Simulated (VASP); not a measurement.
# MgO in VASP: single point with PBE

Aim: the single point of MgO with PBE.

Program: VASP 6.6.1. These are calculated values, not measurements. Logs are shortened: lines on timing, memory, paths and dates and some standing lists are left out, and cuts for length are marked.

## (1) The cell of the first run

The cell holds a slab with vacuum, 6 atoms: a = 2.978 Å, b = 2.978 Å, c = 18.000 Å, α = 90.00°, β = 90.00°, γ = 90.00°.

## (2) Single point, PBE

INCAR reads:

```
SYSTEM = MgO
PREC     = Accurate       ! precision mode
ENCUT    = 520            ! plane-wave cutoff, eV
EDIFF    = 1E-6           ! SCF threshold, eV
ISMEAR   = 0              ! smearing method
SIGMA    = 0.01           ! smearing width, eV
LREAL    = .FALSE.        ! projectors in reciprocal space
LASPH    = .TRUE.         ! aspherical terms in the spheres
NELM     = 120            ! most SCF steps
ALGO     = Normal         ! electronic algorithm
ISIF     = 2              ! what is computed and relaxed
LWAVE    = .FALSE.        ! write WAVECAR
LCHARG   = .FALSE.        ! write CHGCAR
GGA      = PE             ! functional
NBANDS   = 21             ! bands
GGA_COMPAT= .FALSE.      
NELMDL   = -8
```

KPOINTS reads:

```
regular mesh
0
G
  4 4 1
  0 0 0
```

POSCAR reads:

```
MgO
1.0
    2.9780000000      0.0000000000      0.0000000000
    0.0000000000      2.9780000000      0.0000000000
    0.0000000000      0.0000000000     18.0000000000
Mg O
3 3
Direct
    0.0000000000      0.0000000000      0.3830000000
    0.5000000000      0.5000000000      0.5000000000
    0.0000000000      0.0000000000      0.6170000000
    0.5000000000      0.5000000000      0.3830000000
    0.0000000000      0.0000000000      0.5000000000
    0.5000000000      0.5000000000      0.6170000000
```

Potentials or basis: VASP PAW PBE potentials, release 64 (Mg, O).

Command:

```sh
$ cat potpaw_PBE.64/Mg/POTCAR potpaw_PBE.64/O/POTCAR > POTCAR
$ mpirun -np 1 vasp_std > vasp.out
```

OUTCAR:

```text
SYSTEM = MgO
   PREC = Accurate
   ENCUT = 520
   EDIFF = 1E-6
   ISMEAR = 0
   LREAL = .FALSE.
   LASPH = .TRUE.
   NELM = 120
   ISIF = 2
   GGA = PE
   NELMDL = -8

 ion  position               nearest neighbor table
   1  0.000  0.000  0.383-   4 2.11   4 2.11   4 2.11   4 2.11   5 2.11   2 2.98   2 2.98   2 2.98
                             2 2.98
   2  0.500  0.500  0.500-   5 2.11   5 2.11   5 2.11   5 2.11   6 2.11   4 2.11   3 2.98   3 2.98
                             1 2.98   3 2.98   1 2.98   1 2.98   3 2.98   1 2.98
   3  0.000  0.000  0.617-   6 2.11   6 2.11   6 2.11   6 2.11   5 2.11   2 2.98   2 2.98   2 2.98
                             2 2.98
   4  0.500  0.500  0.383-   1 2.11   1 2.11   1 2.11   1 2.11   2 2.11
   5  0.000  0.000  0.500-   2 2.11   2 2.11   2 2.11   2 2.11   3 2.11   1 2.11
   6  0.500  0.500  0.617-   3 2.11   3 2.11   3 2.11   3 2.11   2 2.11

  LATTYP: Found a simple tetragonal cell.
 ALAT       =     2.9780000000
 C/A-ratio  =     6.0443250504

  Lattice vectors:

 A1 = (   2.9780000000,   0.0000000000,   0.0000000000)
 A2 = (   0.0000000000,   2.9780000000,   0.0000000000)
 A3 = (   0.0000000000,   0.0000000000,  18.0000000000)

Analysis of symmetry for initial positions (statically):
=====================================================================
 Subroutine PRICEL returns:
 Original cell was already a primitive cell.

 Routine SETGRP: Setting up the symmetry group for a
 simple tetragonal supercell.

 Subroutine GETGRP returns: Found 16 space group operations
 (whereof 16 operations were pure point group operations)
 out of a pool of 16 trial point group operations.

The static configuration has the point symmetry D_4h.

Analysis of symmetry for dynamics (positions and initial velocities):
=====================================================================
 Subroutine PRICEL returns:
 Original cell was already a primitive cell.

 Routine SETGRP: Setting up the symmetry group for a
 simple tetragonal supercell.

 Subroutine GETGRP returns: Found 16 space group operations
 (whereof 16 operations were pure point group operations)
 out of a pool of 16 trial point group operations.

The dynamic configuration has the point symmetry D_4h.

 Subroutine INISYM returns: Found 16 space group operations
 (whereof 16 operations are pure point group operations),
 and found     1 'primitive' translations

[... 86 lines left out ...]
   NSW    =      0    number of steps for IOM
   IBRION =     -1    ionic relax: 0-MD 1-quasi-New 2-CG
   NFREE  =      0    steps in history (QN), initial steepest desc. (CG)
   ISIF   =      2    stress and relaxation
   ISYM   =      2    0-nonsym 1-usesym 2-fastsym
   POTIM  = 0.5000    time-step for ionic-motion
   TEBEG  =    0.0;   TEEND  =   0.0 temperature during run
   PSTRESS=    0.0 pullay stress
   NELECT =      24.0000    total number of electrons
   NUPDOWN=      -1.0000    fix difference up-down
   EMIN   =  10.00;   EMAX   =-10.00  energy-range for DOS
   EFERMI =   0.00;   METHOD = LEGACY
   ISMEAR =     0;   SIGMA  =   0.01  broadening in eV -4-tet -1-fermi 0-gaus
   EFERMI_NEDOS =   21; number of points for ismear=-14 and -15
   IALGO  =     38    algorithm
   IMIX   =      4    mixing-type and parameters
     AMIX     =   0.40;   BMIX     =  1.00
     AMIX_MAG =   1.60;   BMIX_MAG =  1.00
  volume/ion in A,a.u.               =      26.61       179.54
  Fermi-wavevector in a.u.,A,eV,Ry     =   0.870505  1.645016 10.310209  0.757779
  Thomas-Fermi vector in A             =   1.989480
   LORBIT       =      0    0 simple, 1 ext, 2 COOP (PROOUT), +10 PAW based schemes
   GGA     = PE    functional components
   LHFCALC =     F    Hartree Fock is set to
   AEXX    =    0.0000 exact exchange contribution
   IVDW    =     0    specifies the selected vdW correction
   LEPSILON=     F    determine dielectric tensor
   LRPA    =     F    only Hartree local field effects (RPA)
 non-spin polarized calculation
 Gauss-broadening in eV      SIGMA  =   0.01
  energy-cutoff  :      520.00
  volume of cell :      159.63
 maximum number of plane-waves:      4347
 NGX is ok and might be reduce to    24
   NGX = 11   NGY = 11   NGZ = 67

 number of electron      23.9999995 magnetization

 Free energy of the ion-electron system (eV)
  ---------------------------------------------------
  ext. energy  EPLUGINS =         0.00000000
  ---------------------------------------------------
  free energy    TOTEN  =       -34.73022555 eV

  energy without entropy =      -34.73022555  energy(sigma->0) =      -34.73022555

 E-fermi :  -1.9805     XC(G=0):  -4.7421

 val. band max:       -2.0245378907   @ k =   0.0000   0.0000   0.0000
 cond. band min:       1.1976643336   @ k =   0.0000   0.0000   0.0000
 fundamental gap:      3.2222022243
 Fermi energy:        -1.9804843175

 k-point     1 :       0.0000    0.0000    0.0000
  band No.  band energies     occupation
      1     -18.8490      2.00000
      2     -18.1415      2.00000
      3     -17.6841      2.00000
      4      -5.3583      2.00000
      5      -4.0431      2.00000
      6      -3.0088      2.00000
[... 133 lines left out ...]
     20       9.6036      0.00000
     21       9.6036      0.00000

------------------------ aborting loop because EDIFF is reached ----------------------------------------

  FORCE on cell =-STRESS in cart. coord.  units (eV):
  Direction    XX          YY          ZZ          XY          YZ          ZX
  --------------------------------------------------------------------------------------
  -------------------------------------------------------------------------------------
  Total       -2.3951677     -2.3951677      0.9307581      0.0000000      0.0000000      0.0000000
  in kB      -24.0394546    -24.0394546      9.3416916      0.0000000      0.0000000      0.0000000
  external PRESSURE =     -12.9124058 kB  Pullay stress =       0.0000000 kB

 VOLUME and BASIS-vectors are now :
 -----------------------------------------------------------------------------
  energy-cutoff  :      520.00
  volume of cell :      159.63
      direct lattice vectors                 reciprocal lattice vectors
     2.978000000  0.000000000  0.000000000     0.335795836  0.000000000  0.000000000
     0.000000000  2.978000000  0.000000000     0.000000000  0.335795836  0.000000000
     0.000000000  0.000000000 18.000000000     0.000000000  0.000000000  0.055555556

 POSITION                                       TOTAL-FORCE (eV/Angst)
 -----------------------------------------------------------------------------------
      0.00000      0.00000      6.89400        -0.000000      0.000000      0.337690
      1.48900      1.48900      9.00000        -0.000000      0.000000      0.000000
      0.00000      0.00000     11.10600        -0.000000      0.000000     -0.337690
      1.48900      1.48900      6.89400         0.000000     -0.000000     -0.575587
      0.00000      0.00000      9.00000        -0.000000      0.000000      0.000000
      1.48900      1.48900     11.10600        -0.000000     -0.000000      0.575587
 -----------------------------------------------------------------------------------
    total drift:                               -0.000000     -0.000000     -0.000000

  FREE ENERGIE OF THE ION-ELECTRON SYSTEM (eV)
  ---------------------------------------------------
  free  energy   TOTEN  =       -34.7302255536 eV

  energy  without entropy=      -34.7302255536  energy(sigma->0) =      -34.73022555
```

OSZICAR:

```text
N       E                     dE             d eps       ncg     rms          rms(c)
DAV:   1     0.180455796410E+03    0.18046E+03   -0.97505E+03   252   0.906E+02
DAV:   2    -0.183197428686E+02   -0.19878E+03   -0.19381E+03   356   0.222E+02
DAV:   3    -0.407548333330E+02   -0.22435E+02   -0.22319E+02   312   0.843E+01
[... 17 lines left out ...]
DAV:  21    -0.347301708843E+02   -0.12398E-03   -0.18117E-05   285   0.202E-02    0.301E-03
DAV:  22    -0.347302165787E+02   -0.45694E-04   -0.43730E-06   277   0.760E-03    0.100E-03
DAV:  23    -0.347302227243E+02   -0.61456E-05   -0.34925E-07   269   0.238E-03    0.800E-04
DAV:  24    -0.347302254032E+02   -0.26789E-05   -0.21336E-07   217   0.255E-03    0.194E-04
DAV:  25    -0.347302255536E+02   -0.15042E-06   -0.25563E-08   242   0.850E-04
   1 F= -.34730226E+02 E0= -.34730226E+02  d E =-.262970E-11
```

stdout:

```text
POSCAR found type information on POSCAR MgO
 POSCAR found :  2 types and       6 ions
 scaLAPACK will be used
 LDA part: xc-table for (Slater+PW92), standard interpolation
 POSCAR, INCAR and KPOINTS ok, starting setup
 FFT: planning ... GRIDC
 FFT: planning ... GRID_SOFT
 FFT: planning ... GRID
 WAVECAR not read
 entering main loop
```

Run time: 50 s. Hardware: 1 thread of Intel Xeon 6975P-C, shared host; peak memory 0.26 GiB.

What came out:

* Free energy: -34.7302 eV
* Largest force: 0.576 eV/Å
* Band gap on the k mesh: 3.22 eV, direct

Forces in eV/Å, atoms in the order of the input:
```
Mg   0.000  0.000  0.338
Mg   0.000  0.000  0.000
Mg   0.000  0.000 -0.338
O    0.000  0.000 -0.576
O    0.000  0.000  0.000
O    0.000  0.000  0.576
```

Caveat: the k points lie up to 0.53 Å⁻¹ apart.
